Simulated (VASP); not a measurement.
Here is a VASP 6.6.1 calculation.

INCAR

```
PREC = Accurate
ENCUT = 500
EDIFF = 1E-6
ISMEAR = 0
SIGMA = 0.1
LREAL = False
LASPH = True
NELM = 200
ALGO = Normal
ISIF = 2
LWAVE = False
LCHARG = False
ISPIN = 2
MAGMOM = 1.25 -1.25
LORBIT = 11
NUPDOWN = 0.0
LMAXMIX = 4
LDAU = True
LDAUTYPE = 2
LDAUL = 2
LDAUU = 4
LDAUJ = 0
LDAUPRINT = 1
GGA = PE
NBANDS = 24
GGA_COMPAT = False
```

KPOINTS

```
Automatic mesh
0
Gamma
  7 7 4
```

The input POSCAR:

```
Mn
1.0
    2.5456128957      0.0000000000      0.0000000000
   -1.2728064479      2.2045654359      0.0000000000
    0.0000000000      0.0000000000      4.0729806331
Mn
2
Direct
    0.3333333333      0.6666666667      0.2500000000
    0.6666666667      0.3333333333      0.7500000000
```

Potentials or basis: VASP PAW PBE potentials, release 64 (Mn_pv).

Launch:

```bash
$ cat potpaw_PBE.64/Mn_pv/POTCAR > POTCAR
$ mpirun -np 1 vasp_std > vasp.out
```

Problem. What does it give for the pressure?

Solution. 64.7 GPa.

Eigenvalues of the final occupation matrices:
```csv
site,spin,trace,eigenvalues
site 1 d,1,4.35,0.82 0.87 0.87 0.89 0.89
site 1 d,2,0.75,0.10 0.13 0.13 0.20 0.20
site 2 d,1,0.75,0.10 0.13 0.13 0.20 0.20
site 2 d,2,4.35,0.82 0.87 0.87 0.89 0.89
```

Caveat: the k points lie up to 0.41 Å⁻¹ apart; the total moment is fixed, so each spin has its own Fermi level; the U is typed as a test and isn't derived for this compound. The state reached can hang on the start; a lower one may exist.

The PBE+U single point behind this (2 atoms in its input) took 32 s on one MPI rank of Intel Xeon 8481C. The host was shared with other jobs.
